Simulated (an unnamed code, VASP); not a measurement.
**Ru: VASP beside the unnamed code**

File INCAR:

```
SYSTEM = Ru
PREC = Accurate
ENCUT = 520
EDIFF = 1E-7
ISMEAR = 0
SIGMA = 0.15
LREAL = .FALSE.
LASPH = .TRUE.
NELM = 60
ALGO = Fast
ISIF = 2
LWAVE = .FALSE.
LCHARG = .FALSE.
NBANDS = 21
```

Contents of KPOINTS:

```
regular mesh
0
G
  21 21 10
  0 0 0
```

The input POSCAR:

```
Ru
1.0
    2.6205776265      0.0000000000      0.0000000000
   -1.3102888133      2.2694867971      0.0000000000
    0.0000000000      0.0000000000      4.2267610266
Ru
2
Direct
    0.3031062353      0.6062124705      0.2500000000
    0.6968937647      0.3937875295      0.7500000000
```

Input for the unnamed code:

```yaml
crystal:
  lattice:
    - [2.6205776265, 0.0, 0.0]
    - [-1.3102888133, 2.2694867971, 0.0]
    - [0.0, 0.0, 4.2267610266]
  atoms:
    - { symbol: Ru, position: [0.3031062353, 0.6062124705, 0.25] }
    - { symbol: Ru, position: [0.6968937647, 0.3937875295, 0.75] }
basis:
  ecutwfc: 420
kpoints:
  mp_grid: { grid: [21, 21, 10] }
hamiltonian:
  xc: lda
  pseudopotentials: { kind: paw, paw: { folder: soft_1 } }
scf:
  occupations: { method: gaussian, width: 0.15 }
output:
  forces: true
  stress: true
  eigenvalues: true
  write_density: true
  write_potential: true
  elf: true
  volumetric_format: npy
```

Change from the starting cell: mode 5 frozen in at -0.140 Å, equal normal strain along x and y -0.0200.

Alike in both runs: task single point; functional LDA; k mesh 21 × 21 × 10; occupations gaussian, width 0.15 eV; no spin polarisation.

```csv
,VASP,unnamed code
version,VASP 6.6.1,unnamed code
potentials or method,"VASP PAW LDA potentials, release 64 (Ru_pv)","scalar-relativistic, plane waves, PAW"
plane-wave cutoff (eV),520,420
valence electrons in the cell,28,32
```

```tsv
	VASP	unnamed code	unnamed code less VASP
gap on the k mesh at the Fermi level (eV)	none	none	-
pressure (GPa)	21.3	20.1	-1.15
traceless stress, the component that is largest in VASP (GPa)	7.64	7.54	-0.098
rms of the force components (eV/Å)	1.324	1.324	+0.0005
```

The unnamed code warns that its potentials were made for another functional, while VASP's fit it. LDA's correlation is that of Perdew and Zunger in VASP and of Perdew and Wang (1992) in the unnamed code. Atom by atom the forces differ by 0.000 eV/Å (rms over components). A gap of «none» marks a metal or a gap that the smearing closes. VASP's potentials hold 28 valence electrons a cell and the unnamed code's 32, so a difference there can come from the potentials and not from the codes.

How long it took:

- unnamed code: 41 s of wall time on 1 thread of an Arm Neoverse N1, started by `dft run input.yaml --threads 1 --pin off --max-ram 2048MiB --backend cpu --events-out ev --progress --plain --runs-dir out`.

Each run was timed once on a shared host, so it is rough. A time includes anything else that the run computed. The unnamed code was a development build. These times show the scale of the cost.
